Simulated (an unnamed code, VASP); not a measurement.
One calculation of AlN, two programs

File INCAR:

```
SYSTEM = AlN
PREC = Accurate
ENCUT = 520
EDIFF = 1E-6
ISMEAR = 0
SIGMA = 0.02
LREAL = .FALSE.
LASPH = .TRUE.
NELM = 120
ALGO = Normal
ISIF = 2
LWAVE = .FALSE.
LCHARG = .FALSE.
LDIPOL = .TRUE.
IDIPOL = 3
DIPOL = 0.5 0.5 0.500
GGA = PE
IVDW = 12
NBANDS = 11
GGA_COMPAT = .FALSE.
NELMDL = -8
```

Contents of KPOINTS:

```
Automatic mesh
0
G
  9 9 1
  0 0 0
```

POSCAR

```
AlN
1.0
    3.1270000000      0.0000000000      0.0000000000
   -1.5635000000      2.7080614376      0.0000000000
    0.0000000000      0.0000000000     28.0000000000
Al N
1 1
Direct
    0.3333333333      0.6666666667      0.5051071429
    0.6666666667      0.3333333333      0.4948928571
```

Input for the unnamed code:

```yaml
crystal:
  lattice:
    - [3.127, 0.0, 0.0]
    - [-1.5635, 2.7080614376, 0.0]
    - [0.0, 0.0, 28.0]
  atoms:
    - { symbol: Al, position: [0.3333333333, 0.6666666667, 0.5051071429] }
    - { symbol: "N", position: [0.6666666667, 0.3333333333, 0.4948928571] }
  periodic: [true, true, false]
basis:
  ecutwfc: 420
kpoints:
  mp_grid: { grid: [9, 9, 1] }
hamiltonian:
  xc: pbe
  dispersion: d3bj
scf:
  occupations: { method: gaussian, width: 0.02 }
output:
  forces: true
  stress: true
  eigenvalues: true
```

Alike in both runs: task single point; functional PBE; dispersion D3(BJ); k mesh 9 × 9 × 1; occupations gaussian, width 0.02 eV; no spin polarisation.

|  | VASP | unnamed code |
| --- | --- | --- |
| version | VASP 6.6.1 | unnamed code |
| potentials or method | VASP PAW PBE potentials, release 64 (Al, N) | scalar-relativistic, plane waves, PAW |
| plane-wave cutoff (eV) | 520 | 420 |
| valence electrons in the cell | 8 | 8 |

VASP gave:

* gap on the k mesh at the Fermi level (eV): 2.35
* least direct gap on the mesh (eV): 2.87
* rms of the force components (eV/Å): 0.964

Question: Which values does the unnamed code return?

Answer: gap on the k mesh at the Fermi level (eV): 2.36; least direct gap on the mesh (eV): 2.87; rms of the force components (eV/Å): 0.956.

Atom by atom the forces differ by 0.008 eV/Å (rms over components).

Time and hardware:

|  | unnamed code | VASP |
| --- | --- | --- |
| wall time | 3.1 s | not given |
| run on | 1 thread | 1 core |
| processor | Arm Neoverse V1 | Intel Xeon 8259CL |
| launch command | `dft run input.yaml --threads 1 --pin off --max-ram 3072MiB --backend cpu --events-out ev --progress --plain --runs-dir out` | `mpirun -np 1 vasp_std > vasp.out` |

Each time is that of a single run on a host shared with other jobs, which can slow it. A run may also have computed things that aren't shown. The unnamed code was a development build. These times show the scale of the cost.
